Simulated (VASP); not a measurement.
# NaMoO3 (Amm2) in VASP: further runs

Runs on NaMoO3. Level: LDA. Tasks: single point, relaxation of the atoms.

All numbers are computed with VASP 6.6.1; they aren't measurements. Logs are shortened: lines on timing, memory, paths and dates and some standing lists are left out, and cuts for length are marked.

### Step 1. The cell of the first run

It takes space group Amm2 (No. 38, orthorhombic). Conventional cell: a = 3.949 Å, b = 5.585 Å, c = 5.585 Å, α = 90.00°, β = 90.00°, γ = 90.00°. Na (site symmetry mm2) has 12 O at 2.77 to 2.82 Å and 8 Mo at 3.40 to 3.44 Å within 3.6 Å. Within 2.6 Å of Mo (site symmetry mm2) lie 6 O at 1.97 to 1.98 Å. O (site symmetry m) has 2 Mo at 1.97 to 1.98 Å within 2.6 Å. O (site symmetry mm2) has 2 Mo at 1.97 Å within 2.6 Å.

### Step 2. Single point, LDA

File INCAR:

```
SYSTEM = NaMoO3
PREC = Accurate
ENCUT = 600
EDIFF = 1E-6
ISMEAR = 1
SIGMA = 0.15
LREAL = .False.
LASPH = .True.
NELM = 120
ALGO = Normal
ISIF = 2
LWAVE = .False.
LCHARG = .False.
GGA = CA
NBANDS = 28
GGA_COMPAT = .False.
```

File KPOINTS:

```
Automatic mesh
0
Gamma
  4 4 4
  0 0 0
```

File POSCAR:

```
NaMoO3
1.0
    3.9488820000      0.0000000000      0.0000000000
    0.0000000000      3.9488820000      0.0000000000
    0.0000000000      0.0000000000      3.9488820000
Na Mo O
1 1 3
Direct
    0.5060831645      0.5060831645      0.5000000000
    0.0018440255      0.0018440255      0.0000000000
    0.5016124552      0.0016157554      0.0000000000
    0.0016157554      0.5016124552      0.0000000000
    0.0015045993      0.0015045993      0.5000000000
```

Potentials or basis: VASP PAW LDA potentials, release 64 (Na_pv, Mo_sv, O).

Run with:

```bash
cat potpaw_LDA.64/Na_pv/POTCAR potpaw_LDA.64/Mo_sv/POTCAR potpaw_LDA.64/O/POTCAR > POTCAR
mpirun -np 1 vasp_std > vasp.out
```

OUTCAR:

```text
SYSTEM = NaMoO3
   PREC = Accurate
   ENCUT = 600
   EDIFF = 1E-6
   ISMEAR = 1
   LREAL = .False.
   LASPH = .True.
   NELM = 120
   ISIF = 2
   GGA = CA

 ion  position               nearest neighbor table
   1  0.506  0.506  0.500-
   2  0.002  0.002  0.000-   3 1.97   4 1.97   5 1.97   5 1.97   4 1.98   3 1.98
   3  0.502  0.002  0.000-   2 1.97   2 1.98
   4  0.002  0.502  0.000-   2 1.97   2 1.98
   5  0.002  0.002  0.500-   2 1.97   2 1.97

  LATTYP: Found a simple cubic cell.
 ALAT       =     3.9488820000

  Lattice vectors:

 A1 = (   3.9488820000,   0.0000000000,   0.0000000000)
 A2 = (   0.0000000000,   3.9488820000,   0.0000000000)
 A3 = (   0.0000000000,   0.0000000000,   3.9488820000)

Analysis of symmetry for initial positions (statically):
=====================================================================
 Subroutine PRICEL returns:
 Original cell was already a primitive cell.

 Routine SETGRP: Setting up the symmetry group for a
 simple cubic supercell.

 Subroutine GETGRP returns: Found  4 space group operations
 (whereof  4 operations were pure point group operations)
 out of a pool of 48 trial point group operations.

The static configuration has the point symmetry C_2v.

Analysis of symmetry for dynamics (positions and initial velocities):
=====================================================================
 Subroutine PRICEL returns:
 Original cell was already a primitive cell.

 Routine SETGRP: Setting up the symmetry group for a
 simple cubic supercell.

 Subroutine GETGRP returns: Found  4 space group operations
 (whereof  4 operations were pure point group operations)
 out of a pool of 48 trial point group operations.

The dynamic configuration has the point symmetry C_2v.

 Subroutine INISYM returns: Found  4 space group operations
 (whereof  4 operations are pure point group operations),
 and found     1 'primitive' translations

----------------------------------------------------------------------------------------

                                     Primitive cell

  volume of cell :      61.5776

  direct lattice vectors                    reciprocal lattice vectors
     3.948882000  0.000000000  0.000000000     0.253236232  0.000000000  0.000000000
     0.000000000  3.948882000  0.000000000     0.000000000  0.253236232  0.000000000
     0.000000000  0.000000000  3.948882000     0.000000000  0.000000000  0.253236232

  length of vectors
     3.948882000  3.948882000  3.948882000     0.253236232  0.253236232  0.253236232

  position of ions in fractional coordinates (direct lattice)
     0.506083164  0.506083164  0.500000000
     0.001844025  0.001844025  0.000000000
     0.501612455  0.001615755  0.000000000
     0.001615755  0.501612455  0.000000000
     0.001504599  0.001504599  0.500000000

  ion indices of the primitive-cell ions
   primitive index   ion index
                 1           1
                 2           2
                 3           3
                 4           4
                 5           5

----------------------------------------------------------------------------------------

 KPOINTS: Automatic mesh

Automatic generation of k-mesh.
 Grid dimensions read from file:
 generate k-points for:    4    4    4

 Generating k-lattice:

  Cartesian coordinates                     Fractional coordinates (reciprocal lattice)
     0.063309058  0.000000000  0.000000000     0.250000000  0.000000000  0.000000000
     0.000000000  0.063309058  0.000000000     0.000000000  0.250000000  0.000000000
     0.000000000  0.000000000  0.063309058     0.000000000  0.000000000  0.250000000

  Length of vectors
     0.063309058  0.063309058  0.063309058

  Shift w.r.t. Gamma in fractional coordinates (k-lattice)
     0.000000000  0.000000000  0.000000000

 Subroutine IBZKPT returns following result:
 ===========================================

 Found     21 irreducible k-points:

 Following reciprocal coordinates:
            Coordinates               Weight
  0.000000  0.000000  0.000000      1.000000
  0.250000  0.000000  0.000000      4.000000
  0.000000  0.000000  0.250000      2.000000
  0.500000  0.000000  0.000000      2.000000
  0.000000  0.000000  0.500000      1.000000
  0.250000  0.250000  0.000000      2.000000
[... 13 lines left out ...]
  0.250000  0.500000  0.500000      4.000000
  0.500000  0.500000  0.500000      1.000000
   k-points           NKPTS =     21   k-points in BZ     NKDIM =     21   number of bands    NBANDS=     28
   number of dos      NEDOS =    301   number of ions     NIONS =      5
   total plane-waves  NPLWV =  32768
   dimension x,y,z NGX =    32 NGY =   32 NGZ =   32
   dimension x,y,z NGXF=    64 NGYF=   64 NGZF=   64
   ions per type =               1   1   3
   NGX,Y,Z   is equivalent  to a cutoff of  13.47, 13.47, 13.47 a.u.
   NGXF,Y,Z  is equivalent  to a cutoff of  26.94, 26.94, 26.94 a.u.
 SYSTEM =  NaMoO3
   PREC   = accura    normal or accurate (medium, high low for compatibility)
   ISTART =      0    job   : 0-new  1-cont  2-samecut
   ICHARG =      2    charge: 1-file 2-atom 10-const
   ISPIN  =      1    spin polarized calculation?
   LNONCOLLINEAR =      F non collinear calculations
   LSORBIT =      F    spin-orbit coupling
   LASPH  =      T    aspherical Exc in radial PAW
   ENCUT  =  600.0 eV  44.10 Ry    6.64 a.u.   7.89  7.89  7.89*2*pi/ulx,y,z
   NELM   =    120;   NELMIN=  2; NELMDL= -5     # of ELM steps
   EDIFF  = 0.1E-05   stopping-criterion for ELM
   LREAL  =      F    real-space projection
   EDIFFG = 0.1E-04   stopping-criterion for IOM
   NSW    =      0    number of steps for IOM
   IBRION =     -1    ionic relax: 0-MD 1-quasi-New 2-CG
   NFREE  =      0    steps in history (QN), initial steepest desc. (CG)
   ISIF   =      2    stress and relaxation
   ISYM   =      2    0-nonsym 1-usesym 2-fastsym
   POTIM  = 0.5000    time-step for ionic-motion
   TEBEG  =    0.0;   TEEND  =   0.0 temperature during run
   PSTRESS=    0.0 pullay stress
   NELECT =      39.0000    total number of electrons
   NUPDOWN=      -1.0000    fix difference up-down
   EMIN   =  10.00;   EMAX   =-10.00  energy-range for DOS
   EFERMI =   0.00;   METHOD = LEGACY
   ISMEAR =     1;   SIGMA  =   0.15  broadening in eV -4-tet -1-fermi 0-gaus
   EFERMI_NEDOS =   21; number of points for ismear=-14 and -15
   IALGO  =     38    algorithm
   IMIX   =      4    mixing-type and parameters
     AMIX     =   0.40;   BMIX     =  1.00
     AMIX_MAG =   1.60;   BMIX_MAG =  1.00
  volume/ion in A,a.u.               =      12.32        83.11
  Fermi-wavevector in a.u.,A,eV,Ry     =   1.405904  2.656773 26.892799  1.976565
  Thomas-Fermi vector in A             =   2.528318
   LORBIT       =      0    0 simple, 1 ext, 2 COOP (PROOUT), +10 PAW based schemes
   GGA     = CA    functional components
   LHFCALC =     F    Hartree Fock is set to
   AEXX    =    0.0000 exact exchange contribution
   IVDW    =     0    specifies the selected vdW correction
   LEPSILON=     F    determine dielectric tensor
   LRPA    =     F    only Hartree local field effects (RPA)
 non-spin polarized calculation
 Methfessel and Paxton  Order N= 1 SIGMA  =   0.15
  energy-cutoff  :      600.00
  volume of cell :       61.58
 maximum number of plane-waves:      2103
   NGX = 15   NGY = 15   NGZ = 15

 number of electron      38.9999983 magnetization

 Free energy of the ion-electron system (eV)
  ---------------------------------------------------
  ext. energy  EPLUGINS =         0.00000000
  ---------------------------------------------------
  free energy    TOTEN  =       -40.88592942 eV

  energy without entropy =      -40.86418591  energy(sigma->0) =      -40.87868158

 E-fermi :   4.8917     XC(G=0): -10.9977

 val. band max:        4.8372728551   @ k =  -0.2500   0.2500   0.0000
 cond. band min:       4.8993719398   @ k =   0.0000   0.0000   0.2500
 fundamental gap:      0.0620990847
 Fermi energy:         4.8916516368

 k-point     1 :       0.0000    0.0000    0.0000
  band No.  band energies     occupation
      1     -57.8830      2.00000
      2     -32.1545      2.00000
      3     -32.1545      2.00000
      4     -32.1545      2.00000
      5     -18.8889      2.00000
      6     -18.8888      2.00000
[... 20 lines left out ...]
     27      13.7926      0.00000
     28      16.7237      0.00000

 k-point     2 :       0.2500    0.0000    0.0000
  band No.  band energies     occupation
      1     -57.8824      2.00000
      2     -32.1907      2.00000
      3     -32.1530      2.00000
      4     -32.1529      2.00000
      5     -18.9019      2.00000
      6     -18.8882      2.00000
[... 20 lines left out ...]
     27      14.6299      0.00000
     28      16.5391      0.00000

 k-point     3 :       0.0000    0.0000    0.2500
  band No.  band energies     occupation
      1     -57.8824      2.00000
      2     -32.1908      2.00000
      3     -32.1530      2.00000
      4     -32.1529      2.00000
      5     -18.9019      2.00000
      6     -18.8882      2.00000
[... 20 lines left out ...]
     27      14.6298      0.00000
     28      16.5387      0.00000

 k-point     4 :       0.5000    0.0000    0.0000
  band No.  band energies     occupation
      1     -57.8817      2.00000
      2     -32.2266      2.00000
      3     -32.1515      2.00000
      4     -32.1515      2.00000
      5     -18.9147      2.00000
      6     -18.8875      2.00000
[... 20 lines left out ...]
     27      15.6314      0.00000
     28      16.4499      0.00000

 k-point     5 :       0.0000    0.0000    0.5000
  band No.  band energies     occupation
      1     -57.8817      2.00000
      2     -32.2267      2.00000
      3     -32.1515      2.00000
      4     -32.1515      2.00000
      5     -18.9147      2.00000
      6     -18.8875      2.00000
[... 20 lines left out ...]
     27      15.6312      0.00000
     28      16.4502      0.00000

 k-point     6 :       0.2500    0.2500    0.0000
  band No.  band energies     occupation
      1     -57.8817      2.00000
      2     -32.1893      2.00000
      3     -32.1891      2.00000
      4     -32.1515      2.00000
      5     -18.9009      2.00000
      6     -18.8967      2.00000
[... 370 lines left out ...]
      5     -18.9056      2.00000
      6     -18.8950      2.00000
[... 20 lines left out ...]
     27      13.5024      0.00000
     28      14.9065      0.00000

 k-point    19 :       0.5000    0.5000    0.2500
  band No.  band energies     occupation
      1     -57.8798      2.00000
      2     -32.2218      2.00000
      3     -32.2217      2.00000
      4     -32.1845      2.00000
      5     -18.9020      2.00000
      6     -18.9020      2.00000
[... 20 lines left out ...]
     27      13.1796      0.00000
     28      14.7196      0.00000

 k-point    20 :       0.2500    0.5000    0.5000
  band No.  band energies     occupation
      1     -57.8798      2.00000
      2     -32.2218      2.00000
      3     -32.2217      2.00000
      4     -32.1845      2.00000
      5     -18.9020      2.00000
      6     -18.9020      2.00000
[... 20 lines left out ...]
     27      13.1790      0.00000
     28      14.7204      0.00000

 k-point    21 :       0.5000    0.5000    0.5000
  band No.  band energies     occupation
      1     -57.8791      2.00000
      2     -32.2201      2.00000
      3     -32.2201      2.00000
      4     -32.2200      2.00000
      5     -18.8998      2.00000
      6     -18.8998      2.00000
[... 20 lines left out ...]
     27      14.3487      0.00000
     28      14.3487      0.00000

------------------------ aborting loop because EDIFF is reached ----------------------------------------

  FORCE on cell =-STRESS in cart. coord.  units (eV):
  Direction    XX          YY          ZZ          XY          YZ          ZX
  --------------------------------------------------------------------------------------
  -------------------------------------------------------------------------------------
  Total       -5.9952727     -5.9952727     -5.9971180      0.0015528      0.0000000      0.0000000
  in kB     -155.9901076   -155.9901076   -156.0381190      0.0404012      0.0000000      0.0000000
  external PRESSURE =    -156.0061114 kB  Pullay stress =       0.0000000 kB

 VOLUME and BASIS-vectors are now :
 -----------------------------------------------------------------------------
  energy-cutoff  :      600.00
  volume of cell :       61.58
      direct lattice vectors                 reciprocal lattice vectors
     3.948882000  0.000000000  0.000000000     0.253236232  0.000000000  0.000000000
     0.000000000  3.948882000  0.000000000     0.000000000  0.253236232  0.000000000
     0.000000000  0.000000000  3.948882000     0.000000000  0.000000000  0.253236232

 POSITION                                       TOTAL-FORCE (eV/Angst)
 -----------------------------------------------------------------------------------
      1.99846      1.99846      1.97444        -0.005465     -0.005465      0.000000
      0.00728      0.00728      0.00000         0.008383      0.008383      0.000000
      1.98081      0.00638      0.00000         0.003971     -0.004516      0.000000
      0.00638      1.98081      0.00000        -0.004516      0.003971      0.000000
      0.00594      0.00594      1.97444        -0.002372     -0.002372      0.000000
 -----------------------------------------------------------------------------------
    total drift:                                0.000358      0.000358      0.000001

  FREE ENERGIE OF THE ION-ELECTRON SYSTEM (eV)
  ---------------------------------------------------
  free  energy   TOTEN  =       -40.8859294150 eV

  energy  without entropy=      -40.8641859054  energy(sigma->0) =      -40.87868158
```

It took 24 s on 1 thread of Intel Xeon 8481C, shared host; peak memory 0.18 GiB.

What came out:

```yaml
Free_energy: -40.8859 eV
Pressure: -15.6 GPa
Largest_force: 0.012 eV/Å
Band_gap_on_the_k_mesh: zero (an odd number of electrons rules out a gap without spin polarisation)
```

Forces on the atoms (eV/Å):
```
Na  -0.005 -0.005  0.000
Mo   0.008  0.008  0.000
O    0.004 -0.005  0.000
O   -0.005  0.004  0.000
O   -0.002 -0.002  0.000
```

Caveat: the k points lie up to 0.40 Å⁻¹ apart, too coarse for converged energies and pressures of a metal; an odd number of electrons without spin polarisation forces a metal; a magnetic or distorted state may lie lower.

### Step 3. Relaxation of the atoms, LDA

File INCAR:

```
SYSTEM = NaMoO3
PREC = Accurate
ENCUT = 520
EDIFF = 1E-7
ISMEAR = 1
SIGMA = 0.15
LREAL = .False.
LASPH = .True.
NELM = 120
ALGO = Normal
ISIF = 2
LWAVE = .False.
LCHARG = .False.
GGA = CA
IBRION = 2
NSW = 80
EDIFFG = -0.01
GGA_COMPAT = .False.
NELMIN = 4
```

File KPOINTS:

```
regular mesh
0
Gamma
  4 4 4
  0 0 0
```

File POSCAR:

```
NaMoO3
1.0
    3.9488820000      0.0000000000      0.0000000000
    0.0000000000      3.9488820000      0.0000000000
    0.0000000000      0.0000000000      3.9488820000
Na Mo O
1 1 3
Direct
    0.5000000000      0.5000000000      0.5000000000
    0.0126600000      0.0126600000      0.0000000000
    0.5000000000      0.0000000000      0.0000000000
    0.0000000000      0.5000000000      0.0000000000
    0.0000000000      0.0000000000      0.5000000000
```

Potentials or basis: VASP PAW LDA potentials, release 64 (Na_pv, Mo_sv, O).

Run with:

```bash
cat potpaw_LDA.64/Na_pv/POTCAR potpaw_LDA.64/Mo_sv/POTCAR potpaw_LDA.64/O/POTCAR > POTCAR
mpirun -np 1 vasp_std > vasp.out
```

It took 88 s on 1 thread of Intel Xeon 8481C, shared host; peak memory 0.16 GiB.

The run converged. Its results:

```
Free energy                  : -40.8788 eV
Energy gained by relaxing    : 5.5 meV/atom
Ionic steps                  : 6
Pressure after relaxing      : -15.4 GPa
Largest force after relaxing : 0.009 eV/Å
Band gap on the k mesh       : zero (an odd number of electrons rules out a gap without spin polarisation)
```

Forces on the atoms (eV/Å):
```
Na   0.001  0.001  0.000
Mo   0.006  0.006  0.000
O   -0.001 -0.006  0.000
O   -0.006 -0.001  0.000
O    0.000  0.000  0.000
```

The path:
```
step  energy change (eV)  largest force (eV/Å)  pressure (GPa)
   1              0.0000                0.7698          -14.85
   2             -0.0244                0.2477          -15.30
   3             -0.0270                0.0688          -15.37
   4             -0.0270                0.0706          -15.38
   5             -0.0274                0.0158          -15.38
   6             -0.0274                0.0087          -15.38
```

Final structure:
```xyz
5
Lattice="3.9489 0.0000 0.0000 0.0000 3.9489 0.0000 0.0000 0.0000 3.9489" Properties=species:S:1:pos:R:3 pbc="T T T"
Na    1.9786    1.9786    1.9744
Mo    0.0105    0.0105    0.0000
O     1.9860    0.0125    0.0000
O     0.0125    1.9860    0.0000
O     0.0113    0.0113    1.9744
```

Levels at points of the mesh, in eV from the Fermi level:
```tsv
k point	band 16	band 17	band 18	band 19	band 20	band 21	band 22	band 23
(0.00, 0.00, 0.00)	-3.21	-2.98	-2.98	-2.98	-1.58	-1.58	-1.58	1.96
(0.50, 0.00, 0.00)	-4.55	-3.57	-3.05	-3.05	-1.52	1.17	1.17	1.97
(0.00, 0.00, 0.50)	-4.55	-3.57	-3.05	-3.05	-1.52	1.17	1.17	1.97
(0.50, 0.50, 0.00)	-4.01	-4.01	-4.01	-2.14	1.18	1.18	2.07	3.41
(0.00, 0.50, 0.50)	-4.01	-4.01	-4.01	-2.14	1.18	1.18	2.07	3.41
(0.50, 0.50, 0.50)	-6.94	-2.12	-2.12	-2.12	2.11	2.11	2.11	5.21
```

Caveat: the k points lie up to 0.40 Å⁻¹ apart, too coarse for converged energies and pressures of a metal; an odd number of electrons without spin polarisation forces a metal; a magnetic or distorted state may lie lower.

The gap in the log of VASP goes by the Fermi energy; the results here count the filled bands.